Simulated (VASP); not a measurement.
A run of VASP 6.6.1 is set up as follows.

The input INCAR:

```
SYSTEM = TlCl
ALGO = Normal ; EDIFF = 1E-6
ENCUT = 500 ; GGA = CA
GGA_COMPAT = .FALSE. ; ISIF = 2
ISMEAR = -1 ; LASPH = .TRUE.
LCHARG = .TRUE. ; LELF = .TRUE.
LREAL = .FALSE. ; LVHAR = .TRUE.
LWAVE = .FALSE. ; NBANDS = 17
NELM = 120 ; PREC = Accurate
SIGMA = 0.05
```

The input KPOINTS:

```
k-points
0
G
  7 7 7
  0 0 0
```

File POSCAR:

```
TlCl
1.0
    3.8340000000      0.0000000000      0.0000000000
    0.0000000000      3.8340000000      0.0000000000
    0.0000000000      0.0000000000      3.8340000000
Tl Cl
1 1
Direct
    0.0000000000      0.0000000000      0.0000000000
    0.5000000000      0.5000000000      0.5000000000
```

Potentials or basis: VASP PAW LDA potentials, release 64 (Tl_d, Cl).

Command:

```sh
$ cat potpaw_LDA.64/Tl_d/POTCAR potpaw_LDA.64/Cl/POTCAR > POTCAR
$ mpirun -np 1 vasp_std > vasp.out
```

Problem. Estimate the pressure.

Solution. -3.2 GPa.

Problem. Predict the band gap on the k mesh.

Solution. 2.34 eV, direct.

Caveat: spin-orbit coupling is left out, which moves the levels of the heavy elements. Expect the measured gap to be larger: semilocal functionals such as LDA lack the derivative discontinuity.

The LDA single point behind this (2 atoms in its input) took 6 s (wall time) on one MPI rank of Intel Xeon 6975P-C (Granite Rapids). The host was shared, so the time is rough.
